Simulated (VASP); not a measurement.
# TmTaSe4 (F-43m) in VASP: further runs

TmTaSe4 is run at these levels: PBE; tasks: single point.

Program: VASP 6.6.1. These are calculated values, not measurements. Logs are shortened: lines on timing, memory, paths and dates and some standing lists are left out, and cuts for length are marked.

**1. The cell of the first run**

The structure is cubic, space group F-43m (No. 216). The conventional cell has a = 8.369 Å, b = 8.369 Å, c = 8.369 Å, α = 90.00°, β = 90.00°, γ = 90.00°. Within 4.6 Å of Tm (site symmetry -43m) lie 12 Se at 3.50 Å and 4 Ta at 3.62 Å. Within 2.6 Å of Ta (site symmetry -43m) lie 4 Se at 1.95 Å. Se (site symmetry 3m) has 1 Ta at 1.95 Å within 2.6 Å.

The cell was built from a structure type or drawn by symmetry, and may not be a known phase.

**2. Single point, PBE**

File INCAR:

```
SYSTEM = TmTaSe4
PREC = Accurate ; ENCUT = 500
EDIFF = 1E-6 ; ISMEAR = 0
SIGMA = 0.1 ; LREAL = .False.
LASPH = .True. ; NELM = 200
ALGO = Normal ; ISIF = 2
LWAVE = .False. ; LCHARG = .False.
GGA = PE ; NBANDS = 31
GGA_COMPAT = .False. ; LMAXMIX = 6
```

File KPOINTS:

```
regular mesh
0
Gamma
  4 4 4
  0 0 0
```

File POSCAR:

```
TmTaSe4
1.0
    0.0000000000      4.1845119000      4.1845119000
    4.1845119000      0.0000000000      4.1845119000
    4.1845119000      4.1845119000      0.0000000000
Tm Ta Se
1 1 4
Direct
    0.5000000000      0.5000000000      0.5000000000
    0.2500000000      0.2500000000      0.2500000000
    0.1156230800      0.1156230800      0.1156230800
    0.1156230800      0.1156230800      0.6531307500
    0.1156230800      0.6531307500      0.1156230800
    0.6531307500      0.1156230800      0.1156230800
```

Potentials or basis: VASP PAW PBE potentials, release 64 (Tm_3, Ta_pv, Se), 4f in core.

Started as:

```
cat potpaw_PBE.64/Tm_3/POTCAR potpaw_PBE.64/Ta_pv/POTCAR potpaw_PBE.64/Se/POTCAR > POTCAR
mpirun -np 1 vasp_std > vasp.out
```

OUTCAR:

```text
SYSTEM = TmTaSe4
   PREC = Accurate
   ENCUT = 500
   EDIFF = 1E-6
   ISMEAR = 0
   LREAL = .False.
   LASPH = .True.
   NELM = 200
   ISIF = 2
   GGA = PE

 ion  position               nearest neighbor table
   1  0.500  0.500  0.500-   2 3.62   2 3.62   2 3.62   2 3.62
   2  0.250  0.250  0.250-   4 1.95   5 1.95   6 1.95   3 1.95   1 3.62   1 3.62   1 3.62   1 3.62

   3  0.116  0.116  0.116-   2 1.95   4 2.74   5 2.74   6 2.74
   4  0.116  0.116  0.653-   2 1.95   3 2.74   5 2.74   6 2.74
   5  0.116  0.653  0.116-   2 1.95   3 2.74   4 2.74   6 2.74
   6  0.653  0.116  0.116-   2 1.95   3 2.74   4 2.74   5 2.74

  LATTYP: Found a face centered cubic cell.
 ALAT       =     8.3690238000

  Lattice vectors:

 A1 = (   0.0000000000,   4.1845119000,   4.1845119000)
 A2 = (   4.1845119000,   0.0000000000,   4.1845119000)
 A3 = (   4.1845119000,   4.1845119000,   0.0000000000)

Analysis of symmetry for initial positions (statically):
=====================================================================
 Subroutine PRICEL returns:
 Original cell was already a primitive cell.

 Routine SETGRP: Setting up the symmetry group for a
 face centered cubic supercell.

 Subroutine GETGRP returns: Found 24 space group operations
 (whereof 24 operations were pure point group operations)
 out of a pool of 48 trial point group operations.

The static configuration has the point symmetry T_d .

Analysis of symmetry for dynamics (positions and initial velocities):
=====================================================================
 Subroutine PRICEL returns:
 Original cell was already a primitive cell.

 Routine SETGRP: Setting up the symmetry group for a
 face centered cubic supercell.

 Subroutine GETGRP returns: Found 24 space group operations
 (whereof 24 operations were pure point group operations)
 out of a pool of 48 trial point group operations.

The dynamic configuration has the point symmetry T_d .

 Subroutine INISYM returns: Found 24 space group operations
 (whereof 24 operations are pure point group operations),
 and found     1 'primitive' translations

----------------------------------------------------------------------------------------

                                     Primitive cell

  volume of cell :     146.5428

  direct lattice vectors                    reciprocal lattice vectors
     0.000000000  4.184511900  4.184511900    -0.119488249  0.119488249  0.119488249
     4.184511900  0.000000000  4.184511900     0.119488249 -0.119488249  0.119488249
     4.184511900  4.184511900  0.000000000     0.119488249  0.119488249 -0.119488249

  length of vectors
     5.917793481  5.917793481  5.917793481     0.206959718  0.206959718  0.206959718

  position of ions in fractional coordinates (direct lattice)
     0.500000000  0.500000000  0.500000000
     0.250000000  0.250000000  0.250000000
     0.115623080  0.115623080  0.115623080
     0.115623080  0.115623080  0.653130750
     0.115623080  0.653130750  0.115623080
     0.653130750  0.115623080  0.115623080

  ion indices of the primitive-cell ions
   primitive index   ion index
                 1           1
                 2           2
                 3           3
                 4           4
                 5           5
                 6           6

----------------------------------------------------------------------------------------

 KPOINTS: regular mesh

Automatic generation of k-mesh.
 Grid dimensions read from file:
 generate k-points for:    4    4    4

 Generating k-lattice:

  Cartesian coordinates                     Fractional coordinates (reciprocal lattice)
    -0.029872062  0.029872062  0.029872062     0.250000000  0.000000000  0.000000000
     0.029872062 -0.029872062  0.029872062     0.000000000  0.250000000  0.000000000
     0.029872062  0.029872062 -0.029872062     0.000000000  0.000000000  0.250000000

  Length of vectors
     0.051739930  0.051739930  0.051739930

  Shift w.r.t. Gamma in fractional coordinates (k-lattice)
     0.000000000  0.000000000  0.000000000

 Subroutine IBZKPT returns following result:
 ===========================================

 Found      8 irreducible k-points:

 Following reciprocal coordinates:
            Coordinates               Weight
  0.000000  0.000000  0.000000      1.000000
  0.250000  0.000000  0.000000      8.000000
  0.500000  0.000000  0.000000      4.000000
  0.250000  0.250000  0.000000      6.000000
  0.500000  0.250000  0.000000     24.000000
 -0.250000  0.250000  0.000000     12.000000
  0.500000  0.500000  0.000000      3.000000
 -0.250000  0.500000  0.250000      6.000000
   k-points           NKPTS =      8   k-points in BZ     NKDIM =      8   number of bands    NBANDS=     31
   number of dos      NEDOS =    301   number of ions     NIONS =      6
   total plane-waves  NPLWV = 110592
   dimension x,y,z NGX =    48 NGY =   48 NGZ =   48
   dimension x,y,z NGXF=    96 NGYF=   96 NGZF=   96
   ions per type =               1   1   4
   NGX,Y,Z   is equivalent  to a cutoff of  13.48, 13.48, 13.48 a.u.
   NGXF,Y,Z  is equivalent  to a cutoff of  26.97, 26.97, 26.97 a.u.
 SYSTEM =  TmTaSe4
   PREC   = accura    normal or accurate (medium, high low for compatibility)
   ISTART =      0    job   : 0-new  1-cont  2-samecut
   ICHARG =      2    charge: 1-file 2-atom 10-const
   ISPIN  =      1    spin polarized calculation?
   LNONCOLLINEAR =      F non collinear calculations
   LSORBIT =      F    spin-orbit coupling
   LASPH  =      T    aspherical Exc in radial PAW
   ENCUT  =  500.0 eV  36.75 Ry    6.06 a.u.  10.79 10.79 10.79*2*pi/ulx,y,z
   NELM   =    200;   NELMIN=  2; NELMDL= -5     # of ELM steps
   EDIFF  = 0.1E-05   stopping-criterion for ELM
   LREAL  =      F    real-space projection
   EDIFFG = 0.1E-04   stopping-criterion for IOM
   NSW    =      0    number of steps for IOM
   IBRION =     -1    ionic relax: 0-MD 1-quasi-New 2-CG
   NFREE  =      0    steps in history (QN), initial steepest desc. (CG)
   ISIF   =      2    stress and relaxation
   ISYM   =      2    0-nonsym 1-usesym 2-fastsym
   POTIM  = 0.5000    time-step for ionic-motion
   TEBEG  =    0.0;   TEEND  =   0.0 temperature during run
   PSTRESS=    0.0 pullay stress
   NELECT =      44.0000    total number of electrons
   NUPDOWN=      -1.0000    fix difference up-down
   EMIN   =  10.00;   EMAX   =-10.00  energy-range for DOS
   EFERMI =   0.00;   METHOD = LEGACY
   ISMEAR =     0;   SIGMA  =   0.10  broadening in eV -4-tet -1-fermi 0-gaus
   EFERMI_NEDOS =   21; number of points for ismear=-14 and -15
   IALGO  =     38    algorithm
   IMIX   =      4    mixing-type and parameters
     AMIX     =   0.40;   BMIX     =  1.00
     AMIX_MAG =   1.60;   BMIX_MAG =  1.00
  volume/ion in A,a.u.               =      24.42       164.82
  Fermi-wavevector in a.u.,A,eV,Ry     =   1.096236  2.071587 16.350589  1.201734
  Thomas-Fermi vector in A             =   2.232575
   LORBIT       =      0    0 simple, 1 ext, 2 COOP (PROOUT), +10 PAW based schemes
   GGA     = PE    functional components
   LHFCALC =     F    Hartree Fock is set to
   AEXX    =    0.0000 exact exchange contribution
   IVDW    =     0    specifies the selected vdW correction
   LEPSILON=     F    determine dielectric tensor
   LRPA    =     F    only Hartree local field effects (RPA)
 non-spin polarized calculation
 Gauss-broadening in eV      SIGMA  =   0.10
  energy-cutoff  :      500.00
  volume of cell :      146.54
 maximum number of plane-waves:      3750
 NGX is ok and might be reduce to    48
   NGX = 21   NGY = 21   NGZ = 21

 number of electron      44.0000001 magnetization

 Free energy of the ion-electron system (eV)
  ---------------------------------------------------
  ext. energy  EPLUGINS =         0.00000000
  ---------------------------------------------------
  free energy    TOTEN  =       -15.93279170 eV

  energy without entropy =      -15.91031536  energy(sigma->0) =      -15.92155353

 E-fermi :   4.6649     XC(G=0):  -9.3425

 val. band max:        4.6592282559   @ k =   0.2500   0.0000   0.0000
 cond. band min:       4.6752190219   @ k =   0.2500   0.0000   0.0000
 fundamental gap:      0.0159907659
 Fermi energy:         4.6648983497

 k-point     1 :       0.0000    0.0000    0.0000
  band No.  band energies     occupation
      1     -29.7349      2.00000
      2     -29.7349      2.00000
      3     -29.7349      2.00000
      4     -23.4092      2.00000
      5     -23.4092      2.00000
      6     -23.4092      2.00000
[... 23 lines left out ...]
     30       7.7431      0.00000
     31       7.7431      0.00000

 k-point     2 :       0.2500    0.0000    0.0000
  band No.  band energies     occupation
      1     -29.7355      2.00000
      2     -29.7350      2.00000
      3     -29.7350      2.00000
      4     -23.4099      2.00000
      5     -23.4092      2.00000
      6     -23.4092      2.00000
[... 23 lines left out ...]
     30       7.9517      0.00000
     31       7.9517      0.00000

 k-point     3 :       0.5000    0.0000    0.0000
  band No.  band energies     occupation
      1     -29.7361      2.00000
      2     -29.7351      2.00000
      3     -29.7351      2.00000
      4     -23.4105      2.00000
      5     -23.4091      2.00000
      6     -23.4091      2.00000
[... 23 lines left out ...]
     30       8.4881      0.00000
     31       8.4881      0.00000

 k-point     4 :       0.2500    0.2500    0.0000
  band No.  band energies     occupation
      1     -29.7355      2.00000
      2     -29.7352      2.00000
      3     -29.7352      2.00000
      4     -23.4100      2.00000
      5     -23.4092      2.00000
      6     -23.4092      2.00000
[... 23 lines left out ...]
     30       7.9600      0.00000
     31       8.5882      0.00000

 k-point     5 :       0.5000    0.2500    0.0000
  band No.  band energies     occupation
      1     -29.7361      2.00000
      2     -29.7353      2.00000
      3     -29.7353      2.00000
      4     -23.4105      2.00000
      5     -23.4093      2.00000
      6     -23.4091      2.00000
[... 23 lines left out ...]
     30       8.0884      0.00000
     31       9.0008      0.00000

 k-point     6 :      -0.2500    0.2500    0.0000
  band No.  band energies     occupation
      1     -29.7360      2.00000
      2     -29.7353      2.00000
      3     -29.7351      2.00000
      4     -23.4103      2.00000
      5     -23.4093      2.00000
      6     -23.4091      2.00000
[... 23 lines left out ...]
     30       8.1259      0.00000
     31       8.4501      0.00000

 k-point     7 :       0.5000    0.5000    0.0000
  band No.  band energies     occupation
      1     -29.7361      2.00000
      2     -29.7355      2.00000
      3     -29.7355      2.00000
      4     -23.4108      2.00000
      5     -23.4092      2.00000
      6     -23.4092      2.00000
[... 23 lines left out ...]
     30       8.5698      0.00000
     31       8.8894      0.00000

 k-point     8 :      -0.2500    0.5000    0.2500
  band No.  band energies     occupation
      1     -29.7362      2.00000
      2     -29.7355      2.00000
      3     -29.7354      2.00000
      4     -23.4106      2.00000
      5     -23.4094      2.00000
      6     -23.4092      2.00000
[... 23 lines left out ...]
     30       8.6009      0.00000
     31       8.9387      0.00000

------------------------ aborting loop because EDIFF is reached ----------------------------------------

  FORCE on cell =-STRESS in cart. coord.  units (eV):
  Direction    XX          YY          ZZ          XY          YZ          ZX
  --------------------------------------------------------------------------------------
  -------------------------------------------------------------------------------------
  Total       57.8421574     57.8421574     57.8421574      0.0000000      0.0000000     -0.0000000
  in kB      632.3982327    632.3982327    632.3982327      0.0000000      0.0000000     -0.0000000
  external PRESSURE =     632.3982327 kB  Pullay stress =       0.0000000 kB

 VOLUME and BASIS-vectors are now :
 -----------------------------------------------------------------------------
  energy-cutoff  :      500.00
  volume of cell :      146.54
      direct lattice vectors                 reciprocal lattice vectors
     0.000000000  4.184511900  4.184511900    -0.119488249  0.119488249  0.119488249
     4.184511900  0.000000000  4.184511900     0.119488249 -0.119488249  0.119488249
     4.184511900  4.184511900  0.000000000     0.119488249  0.119488249 -0.119488249

 POSITION                                       TOTAL-FORCE (eV/Angst)
 -----------------------------------------------------------------------------------
      4.18451      4.18451      4.18451        -0.000000     -0.000000     -0.000000
      2.09226      2.09226      2.09226         0.000000     -0.000000     -0.000000
      0.96765      0.96765      0.96765        -9.684188     -9.684188     -9.684188
      3.21686      3.21686      0.96765         9.684188      9.684188     -9.684188
      3.21686      0.96765      3.21686         9.684188     -9.684188      9.684188
      0.96765      3.21686      3.21686        -9.684188      9.684188      9.684188
 -----------------------------------------------------------------------------------
    total drift:                                0.000032      0.000032      0.000032

  FREE ENERGIE OF THE ION-ELECTRON SYSTEM (eV)
  ---------------------------------------------------
  free  energy   TOTEN  =       -15.9327917004 eV

  energy  without entropy=      -15.9103153567  energy(sigma->0) =      -15.92155353
```

Wall time 38 s (1 thread of Intel Xeon 6975P-C (Granite Rapids), shared host); peak memory 0.33 GiB.

Results:

| Quantity | Value |
| --- | --- |
| Free energy | -15.9328 eV |
| Pressure | 63.2 GPa |
| Largest force | 16.774 eV/Å |
| Band gap on the k mesh | zero (bands 22 and 23 overlap by 0.01 eV) |

Forces in eV/Å, atoms in the order of the input:
```
Tm   0.000  0.000  0.000
Ta   0.000  0.000  0.000
Se  -9.684 -9.684 -9.684
Se   9.684  9.684 -9.684
Se   9.684 -9.684  9.684
Se  -9.684  9.684  9.684
```

Caveat: the cell stands under pressure; spin-orbit coupling is left out, which moves the levels of the heavy elements; the 4f electrons are frozen in the core, so they carry no moment and show no levels; the run has no spin polarisation; forces of over 1 eV/Å act on the atoms, so gaps and moduli don't describe the material at rest.

**3. Single point, PBE**

This run uses another cell than the first one, of 39.84 Å³/atom.

File INCAR:

```
SYSTEM = TmTaSe4
PREC     = Accurate       ! precision mode
ENCUT    = 500            ! plane-wave cutoff, eV
EDIFF    = 1E-6           ! SCF threshold, eV
ISMEAR   = 0              ! smearing method
SIGMA    = 0.1            ! smearing width, eV
LREAL    = .False.        ! projectors in reciprocal space
LASPH    = .True.         ! aspherical terms in the spheres
NELM     = 200            ! most SCF steps
ALGO     = Normal         ! electronic algorithm
ISIF     = 2              ! what is computed and relaxed
LWAVE    = .False.        ! write WAVECAR
LCHARG   = .False.        ! write CHGCAR
GGA      = PE             ! functional
NBANDS   = 31             ! bands
GGA_COMPAT= .False.      
LMAXMIX  = 6              ! l up to which the mixer works
```

File KPOINTS:

```
Automatic mesh
0
Gamma
  4 4 4
  0 0 0
```

File POSCAR:

```
TmTaSe4
1.0
    0.0000000000      4.9260226583      4.9260226583
    4.9260226583      0.0000000000      4.9260226583
    4.9260226583      4.9260226583      0.0000000000
Tm Ta Se
1 1 4
Direct
    0.5000000000      0.5000000000      0.5000000000
    0.2500000000      0.2500000000      0.2500000000
    0.1115087601      0.1115087601      0.1115087601
    0.1115087601      0.1115087601      0.6654737196
    0.1115087601      0.6654737196      0.1115087601
    0.6654737196      0.1115087601      0.1115087601
```

Potentials or basis: VASP PAW PBE potentials, release 64 (Tm_3, Ta_pv, Se), 4f in core.

Started as:

```
cat potpaw_PBE.64/Tm_3/POTCAR potpaw_PBE.64/Ta_pv/POTCAR potpaw_PBE.64/Se/POTCAR > POTCAR
mpirun -np 1 vasp_std > vasp.out
```

Wall time 67 s (1 thread of Intel Xeon 6975P-C (Granite Rapids), shared host); peak memory 0.41 GiB.

Results (log left out):

```
Free energy            : -29.8779 eV
Pressure               : 0.2 GPa
Largest force          : 0.036 eV/Å
Band gap on the k mesh : zero (bands 22 and 23 overlap by 0.32 eV)
```

Forces on the atoms (eV/Å):
```
Tm   0.000  0.000  0.000
Ta   0.000  0.000  0.000
Se  -0.021 -0.021 -0.021
Se   0.021  0.021 -0.021
Se   0.021 -0.021  0.021
Se  -0.021  0.021  0.021
```

Levels at points of the mesh, in eV from the Fermi level:
| k point | band 20 | band 21 | band 22 | band 23 | band 24 | band 25 |
| --- | --- | --- | --- | --- | --- | --- |
| (0.00, 0.00, 0.00) | -0.92 | 0.16 | 0.16 | 0.16 | 0.87 | 0.87 |
| (0.50, 0.00, 0.00) | -0.95 | -0.95 | 0.18 | 0.26 | 0.71 | 0.89 |
| (0.50, 0.50, 0.00) | -1.22 | -0.59 | -0.59 | 0.45 | 0.73 | 0.80 |

Caveat: spin-orbit coupling is left out, which moves the levels of the heavy elements; the 4f electrons are frozen in the core, so they carry no moment and show no levels; the run has no spin polarisation. With open d or f shells a metallic result of PBE can be an artefact of self-interaction; +U or a hybrid may open a gap.
